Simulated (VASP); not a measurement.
# Mo (Im-3m) in VASP: elastic constants with PBEsol

Aim: the elastic constants of Mo with PBEsol.

Program: VASP 6.6.1. These are calculated values, not measurements. Logs are shortened: lines on timing, memory, paths and dates and some standing lists are left out, and cuts for length are marked.

**1. The cell of the first run**

It takes space group Im-3m (No. 229, cubic). The conventional cell has a = 3.002 Å, b = 3.002 Å, c = 3.002 Å, α = 90.00°, β = 90.00°, γ = 90.00°. Mo (site symmetry m-3m) has 14 Mo at 2.60 to 3.00 Å within 3.4 Å.

**2. Elastic constants, PBEsol**

Contents of INCAR:

```
PREC = Accurate
ENCUT = 600
EDIFF = 1E-8
ISMEAR = -1
SIGMA = 0.1
LREAL = F
LASPH = T
NELM = 80
ALGO = Fast
ISIF = 3
LWAVE = F
LCHARG = F
GGA = PS
NBANDS = 13
IBRION = 6
NFREE = 2
POTIM = 0.015
NSW = 1
```

Contents of KPOINTS:

```
Automatic mesh
0
Gamma
  20 20 20
```

Contents of POSCAR:

```
Mo
1.0
   -1.5012165497      1.5012165497      1.5012165497
    1.5012165497     -1.5012165497      1.5012165497
    1.5012165497      1.5012165497     -1.5012165497
Mo
1
Direct
    0.0000000000      0.0000000000      0.0000000000
```

Potentials or basis: VASP PAW PBE potentials, release 64 (Mo_sv).

Command:

```sh
> cat potpaw_PBE.64/Mo_sv/POTCAR > POTCAR
> mpirun -np 1 vasp_std > vasp.out
```

OUTCAR:

```text
PREC = Accurate
   ENCUT = 600
   EDIFF = 1E-8
   ISMEAR = -1
   LREAL = F
   LASPH = T
   NELM = 80
   ISIF = 3
   GGA = PS
   IBRION = 6
   NFREE = 2
   POTIM = 0.015
   NSW = 1

 ion  position               nearest neighbor table
   1  0.000  0.000  0.000-

  LATTYP: Found a body centered cubic cell.
 ALAT       =     3.0024330994

  Lattice vectors:

 A1 = (  -1.5012165497,   1.5012165497,   1.5012165497)
 A2 = (   1.5012165497,  -1.5012165497,   1.5012165497)
 A3 = (   1.5012165497,   1.5012165497,  -1.5012165497)

Analysis of symmetry for initial positions (statically):
=====================================================================
 Subroutine PRICEL returns:
 Original cell was already a primitive cell.

 Routine SETGRP: Setting up the symmetry group for a
 body centered cubic supercell.

 Subroutine GETGRP returns: Found 48 space group operations
 (whereof 48 operations were pure point group operations)
 out of a pool of 48 trial point group operations.

The static configuration has the point symmetry O_h .

Analysis of symmetry for dynamics (positions and initial velocities):
=====================================================================
 Subroutine PRICEL returns:
 Original cell was already a primitive cell.

 Routine SETGRP: Setting up the symmetry group for a
 body centered cubic supercell.

 Subroutine GETGRP returns: Found 48 space group operations
 (whereof 48 operations were pure point group operations)
 out of a pool of 48 trial point group operations.

The dynamic configuration has the point symmetry O_h .

 Subroutine INISYM returns: Found 48 space group operations
 (whereof 48 operations are pure point group operations),
 and found     1 'primitive' translations

----------------------------------------------------------------------------------------

                                     Primitive cell

  volume of cell :      13.5329

  direct lattice vectors                    reciprocal lattice vectors
    -1.501216550  1.501216550  1.501216550     0.000000000  0.333063208  0.333063208
     1.501216550 -1.501216550  1.501216550     0.333063208  0.000000000  0.333063208
     1.501216550  1.501216550 -1.501216550     0.333063208  0.333063208  0.000000000

  length of vectors
     2.600183337  2.600183337  2.600183337     0.471022506  0.471022506  0.471022506

  position of ions in fractional coordinates (direct lattice)
     0.000000000  0.000000000  0.000000000

  ion indices of the primitive-cell ions
   primitive index   ion index
                 1           1

----------------------------------------------------------------------------------------

 KPOINTS: Automatic mesh

Automatic generation of k-mesh.
 Grid dimensions read from file:
 generate k-points for:   20   20   20

 Generating k-lattice:

  Cartesian coordinates                     Fractional coordinates (reciprocal lattice)
     0.000000000  0.016653160  0.016653160     0.050000000  0.000000000  0.000000000
     0.016653160  0.000000000  0.016653160     0.000000000  0.050000000  0.000000000
     0.016653160  0.016653160  0.000000000     0.000000000  0.000000000  0.050000000

  Length of vectors
     0.023551125  0.023551125  0.023551125

  Shift w.r.t. Gamma in fractional coordinates (k-lattice)
     0.000000000  0.000000000  0.000000000

 Subroutine IBZKPT returns following result:
 ===========================================

 Found    256 irreducible k-points:

 Following reciprocal coordinates:
            Coordinates               Weight
  0.000000  0.000000  0.000000      1.000000
  0.050000  0.000000  0.000000     12.000000
  0.100000  0.000000  0.000000     12.000000
  0.150000  0.000000  0.000000     12.000000
  0.200000  0.000000  0.000000     12.000000
  0.250000  0.000000  0.000000     12.000000
[... 16 lines left out ...]
  0.200000  0.100000  0.000000     48.000000
  0.250000  0.100000  0.000000     48.000000
 [... further k-points ...]
   k-points           NKPTS =    256   k-points in BZ     NKDIM =    256   number of bands    NBANDS=     13
   number of dos      NEDOS =    301   number of ions     NIONS =      1
   total plane-waves  NPLWV =  13824
   dimension x,y,z NGX =    24 NGY =   24 NGZ =   24
   dimension x,y,z NGXF=    48 NGYF=   48 NGZF=   48
[... 22 lines left out ...]
   TEBEG  =    0.0;   TEEND  =   0.0 temperature during run
   PSTRESS=    0.0 pullay stress
   NELECT =      14.0000    total number of electrons
   NUPDOWN=      -1.0000    fix difference up-down
   EMIN   =  10.00;   EMAX   =-10.00  energy-range for DOS
   EFERMI =   0.00;   METHOD = LEGACY
   ISMEAR =    -1;   SIGMA  =   0.10  broadening in eV -4-tet -1-fermi 0-gaus
   EFERMI_NEDOS =   21; number of points for ismear=-14 and -15
   IALGO  =     68    algorithm
   IMIX   =      4    mixing-type and parameters
     AMIX     =   0.40;   BMIX     =  1.00
     AMIX_MAG =   1.60;   BMIX_MAG =  1.00
  volume/ion in A,a.u.               =      13.53        91.32
  Fermi-wavevector in a.u.,A,eV,Ry     =   1.655722  3.128861 37.299234  2.741416
  Thomas-Fermi vector in A             =   2.743770
   LORBIT       =      0    0 simple, 1 ext, 2 COOP (PROOUT), +10 PAW based schemes
   GGA     = PS    functional components
   LHFCALC =     F    Hartree Fock is set to
   AEXX    =    0.0000 exact exchange contribution
   IVDW    =     0    specifies the selected vdW correction
   LEPSILON=     F    determine dielectric tensor
   LRPA    =     F    only Hartree local field effects (RPA)
 finite differences with symmetry
 non-spin polarized calculation
 RMM-DIIS sequential band-by-band and
  energy-cutoff  :      600.00
  volume of cell :       13.53
 maximum number of plane-waves:       466
 NGX is ok and might be reduce to    24
   NGX = 11   NGY = 11   NGZ = 11

--------------------------------------- Ionic step        1  -------------------------------------------

 number of electron      14.0000000 magnetization

 Free energy of the ion-electron system (eV)
  ---------------------------------------------------
  ext. energy  EPLUGINS =         0.00000000
  ---------------------------------------------------
  free energy    TOTEN  =       -11.55287604 eV

  energy without entropy =      -11.53283668  energy(sigma->0) =      -11.54285636

------------------------ aborting loop because EDIFF is reached ----------------------------------------

  FORCE on cell =-STRESS in cart. coord.  units (eV):
  Direction    XX          YY          ZZ          XY          YZ          ZX
  --------------------------------------------------------------------------------------
  -------------------------------------------------------------------------------------
  Total        3.8761230      3.8761230      3.8761230      0.0000000      0.0000000      0.0000000
  in kB      458.9000586    458.9000586    458.9000586      0.0000000      0.0000000      0.0000000
  external PRESSURE =     458.9000586 kB  Pullay stress =       0.0000000 kB
[... 86 lines left out ...]
  FREE ENERGIE OF THE ION-ELECTRON SYSTEM (eV)
  ---------------------------------------------------
  free  energy   TOTEN  =       -11.4875836018 eV

  energy  without entropy=      -11.4676521724  energy(sigma->0) =      -11.47761789

[... ionic steps 4 to 12 ...]

--------------------------------------- Ionic step       13  -------------------------------------------

 number of electron      14.0000000 magnetization

------------------------ aborting loop because EDIFF is reached ----------------------------------------
[... 65 lines left out ...]
--------------------------------------- Ionic step       15  -------------------------------------------

 number of electron      14.0000000 magnetization

 Free energy of the ion-electron system (eV)
  ---------------------------------------------------
  ext. energy  EPLUGINS =         0.00000000
  ---------------------------------------------------
  free energy    TOTEN  =       -11.55287559 eV

  energy without entropy =      -11.53283623  energy(sigma->0) =      -11.54285591

 E-fermi :  14.9693     XC(G=0): -14.3602

 val. band max:       14.9446716258   @ k =  -0.2500   0.3500   0.1000
 cond. band min:      14.9703240487   @ k =  -0.3000   0.3000   0.1500
 fundamental gap:      0.0256524229
 Fermi energy:        14.9692629125

 k-point     1 :       0.0000    0.0000    0.0000
  band No.  band energies     occupation
      1     -46.3433      2.00000
      2     -19.2044      2.00000
      3     -19.2044      2.00000
      4     -19.2044      2.00000
      5       7.2375      2.00000
      6      13.2449      2.00000
      7      13.2449      2.00000
      8      13.2449      2.00000
      9      16.8349      0.00000
     10      16.8349      0.00000
     11      29.8966      0.00000
     12      29.8966      0.00000
     13      29.8966      0.00000
[... 354 lines left out ...]
  band No.  band energies     occupation
      1     -46.0199      2.00000
      2     -20.7031      2.00000
      3     -19.6897      2.00000
      4     -19.2985      2.00000
      5       9.6743      2.00000
      6      11.5412      2.00000
      7      13.1740      2.00000
      8      16.1027      0.00002
      9      17.5170      0.00000
     10      18.1160      0.00000
     11      29.9690      0.00000
     12      32.0154      0.00000
     13      35.6513      0.00000

 [... further k-points ...]
[... 5 lines left out ...]
  --------------------------------------------------------------------------------------
  -------------------------------------------------------------------------------------
  Total        3.8763705      3.8763705      3.8763705     -0.0000000      0.0000000      0.0000000
  in kB      458.9293534    458.9293534    458.9293534     -0.0000000      0.0000000      0.0000000
  external PRESSURE =     458.9293534 kB  Pullay stress =       0.0000000 kB
[... 16 lines left out ...]
  FREE ENERGIE OF THE ION-ELECTRON SYSTEM (eV)
  ---------------------------------------------------
  free  energy   TOTEN  =       -11.5528755861 eV

  energy  without entropy=      -11.5328362260  energy(sigma->0) =      -11.54285591

 INTERNAL STRAIN TENSORS FROM STRAINED CELLS
 ============================================

 INTERNAL STRAIN TENSOR FOR ION    1 for displacements in x,y,z  (eV/Angst):
          X           Y           Z          XY          YZ          ZX
  --------------------------------------------------------------------------------
  x     0.00000     0.00000     0.00000     0.00000     0.00000     0.00000
  y     0.00000    -0.00000    -0.00000    -0.00000    -0.00000    -0.00000
  z    -0.00000     0.00000     0.00000     0.00000     0.00000    -0.00000

 INTERNAL STRAIN TENSORS FROM DISPLACED ATOMS
 ============================================

 INTERNAL STRAIN TENSOR FOR ION    1 for displacements in x,y,z  (eV/Angst):
          X           Y           Z          XY          YZ          ZX
  --------------------------------------------------------------------------------
  x     0.00000     0.00000     0.00000     0.00000     0.00000     0.00000
  y     0.00000     0.00000     0.00000     0.00000     0.00000     0.00000
  z     0.00000     0.00000     0.00000     0.00000     0.00000     0.00000

 Eigenvectors and eigenvalues of the dynamical matrix
 ----------------------------------------------------

   1 f  =    0.000000 THz     0.000000 2PiTHz    0.000000 cm-1     0.000000 meV
             X         Y         Z           dx          dy          dz
      0.000000  0.000000  0.000000     1.000000    0.000000    0.000000

   2 f  =    0.000000 THz     0.000000 2PiTHz    0.000000 cm-1     0.000000 meV
             X         Y         Z           dx          dy          dz
      0.000000  0.000000  0.000000     0.000000    1.000000    0.000000

   3 f  =    0.000000 THz     0.000000 2PiTHz    0.000000 cm-1     0.000000 meV
             X         Y         Z           dx          dy          dz
      0.000000  0.000000  0.000000     0.000000    0.000000    1.000000

--------------------------------------------------------------------------------------------------------

 ELASTIC MODULI CONTR FROM IONIC RELAXATION (kBar)
 Direction    XX          YY          ZZ          XY          YZ          ZX
 --------------------------------------------------------------------------------
 XX           0.0000      0.0000      0.0000      0.0000      0.0000      0.0000
 YY           0.0000      0.0000      0.0000      0.0000      0.0000      0.0000
 ZZ           0.0000      0.0000      0.0000      0.0000      0.0000      0.0000
 XY           0.0000      0.0000      0.0000      0.0000      0.0000      0.0000
 YZ           0.0000      0.0000      0.0000      0.0000      0.0000      0.0000
 ZX           0.0000      0.0000      0.0000      0.0000      0.0000      0.0000
 --------------------------------------------------------------------------------

 TOTAL ELASTIC MODULI (kBar)
 Direction    XX          YY          ZZ          XY          YZ          ZX
 --------------------------------------------------------------------------------
 XX        6856.9606   2719.1202   2719.1202      0.0000     -0.0000      0.0000
 YY        2719.1202   6856.9606   2719.1202      0.0000      0.0000     -0.0000
 ZZ        2719.1202   2719.1202   6856.9606      0.0000      0.0000     -0.0000
 XY           0.0000      0.0000      0.0000   1612.0735      0.0000      0.0000
 YZ          -0.0000      0.0000      0.0000      0.0000   1612.0735      0.0000
 ZX           0.0000     -0.0000     -0.0000      0.0000      0.0000   1612.0735
 --------------------------------------------------------------------------------
```

It took 31 min on 1 thread of Intel Xeon Platinum 8488C (Sapphire Rapids), shared host; peak memory 0.83 GiB.

Results:

```
Elastic constants C11, C12, C44 : 732, 318, 161 GPa
Voigt bulk modulus              : 456 GPa
```

Elastic tensor in Voigt notation (GPa, in the Cartesian axes of the cell as first typed):
```
732 318 318   0   0   0
318 732 318   0   0   0
318 318 732   0   0   0
  0   0   0 161   0   0
  0   0   0   0 161   0
  0   0   0   0   0 161
```

Clamped-ion elastic tensor (GPa):
```
732 318 318   0   0   0
318 732 318   0   0   0
318 318 732   0   0   0
  0   0   0 161   0   0
  0   0   0   0 161   0
  0   0   0   0   0 161
```

Pressure term: the cell is under a pressure of 45.9 GPa, the mean of the first three numbers on the first "in kB" line of OUTCAR. By the convention of its IBRION = 6 tables, VASP leaves the pressure out of the nine constants of the upper-left block (C11, C12, …, C33). The slopes of stress against strain, which give the moduli and decide stability, include it. So 45.9 GPa was added to those nine, and the others, such as C44, are unchanged. That makes C11 732 GPa in place of 686, and the Voigt bulk modulus 456 GPa in place of 410. The table in the OUTCAR excerpt is as VASP printed it.

Caveat: the cell is under stress, which shifts elastic constants; the PAW data sets were made with another functional, which shifts forces and pressure a little.
